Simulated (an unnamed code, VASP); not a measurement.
## Two plane-wave programs on Ti

File POSCAR:

```
Ti
1.0
    2.7029660044      0.0000000000      0.0000000000
   -1.3514830022      2.3408372254      0.0000000000
    0.0000000000      0.0000000000      5.5816746605
Ti
2
Direct
    0.3333333333      0.6666666667      0.2500000000
    0.6666666667      0.3333333333      0.7500000000
```

INCAR.step1

```
SYSTEM = Ti
PREC = Accurate
ENCUT = 520
ISMEAR = -1
SIGMA = 0.02
LREAL = .FALSE.
LASPH = .TRUE.
NELM = 100
NBANDS = 19
GGA = PE
ALGO = Normal
EDIFF = 1E-4
LWAVE = .TRUE.
LCHARG = .FALSE.
```

INCAR.step2

```
SYSTEM = Ti
PREC = Accurate
ENCUT = 520
EDIFF = 1E-6
ISMEAR = -1
SIGMA = 0.02
LREAL = .FALSE.
LASPH = .TRUE.
NELM = 100
ALGO = Normal
ISIF = 2
LWAVE = .FALSE.
LCHARG = .FALSE.
METAGGA = R2SCAN
LMIXTAU = .TRUE.
NBANDS = 19
ISTART = 1
```

The input KPOINTS:

```
Automatic mesh
0
G
  24 24 12
  0 0 0
```

Input for the unnamed code:

```yaml
crystal:
  lattice:
    - [2.7029660044, 0.0, 0.0]
    - [-1.3514830022, 2.3408372254, 0.0]
    - [0.0, 0.0, 5.5816746605]
  atoms:
    - { symbol: Ti, position: [0.3333333333, 0.6666666667, 0.25] }
    - { symbol: Ti, position: [0.6666666667, 0.3333333333, 0.75] }
basis:
  ecutwfc: 500
kpoints:
  mp_grid: { grid: [24, 24, 12] }
hamiltonian:
  xc: r2scan
scf:
  occupations: { method: fermi_dirac, width: 0.02 }
output:
  forces: true
  stress: true
  eigenvalues: true
```

Alike in both runs: task single point; functional r2SCAN; k mesh 24 × 24 × 12; occupations fermi-dirac, width 0.02 eV; no spin polarisation.

```csv
,VASP,unnamed code
version,VASP 6.6.1,unnamed code
potentials or method,"VASP PAW PBE potentials, release 64 (Ti_sv)","scalar-relativistic, plane waves, PAW"
plane-wave cutoff (eV),520,500
valence electrons in the cell,24,24
```

The unnamed code gave:

- gap on the k mesh at the Fermi level (eV): none
- pressure (GPa): -1.7
- traceless stress, the component that is largest in VASP (GPa): -14.55

Question: Which values does VASP return?

Answer: gap on the k mesh at the Fermi level (eV): none; pressure (GPa): -1.3; traceless stress, the component that is largest in VASP (GPa): -14.71.

VASP's potentials were made for PBE, not for r2SCAN. A gap of «none» marks a metal or a gap that the smearing closes. The functional is the same, so the differences come from potentials, cutoffs and numerics.

Cost of the runs:

|  | unnamed code | VASP |
| --- | --- | --- |
| wall time | 48 s | not given |
| run on | 1 thread | 1 core |
| processor | Intel Xeon at 2.5 GHz (Skylake/Cascade Lake) | AMD EPYC 9R45 (Zen 5) |
| launch command | `dft run input.yaml --threads 1 --pin off --max-ram 2560MiB --backend cpu --events-out ev --progress --plain --runs-dir out` | `mpirun -np 1 vasp_std > vasp.out` |

Each run was timed once on a host shared with other jobs, which can slow it. A run may also have computed things that aren't shown. The unnamed code was a development build. These times show the scale of the cost.
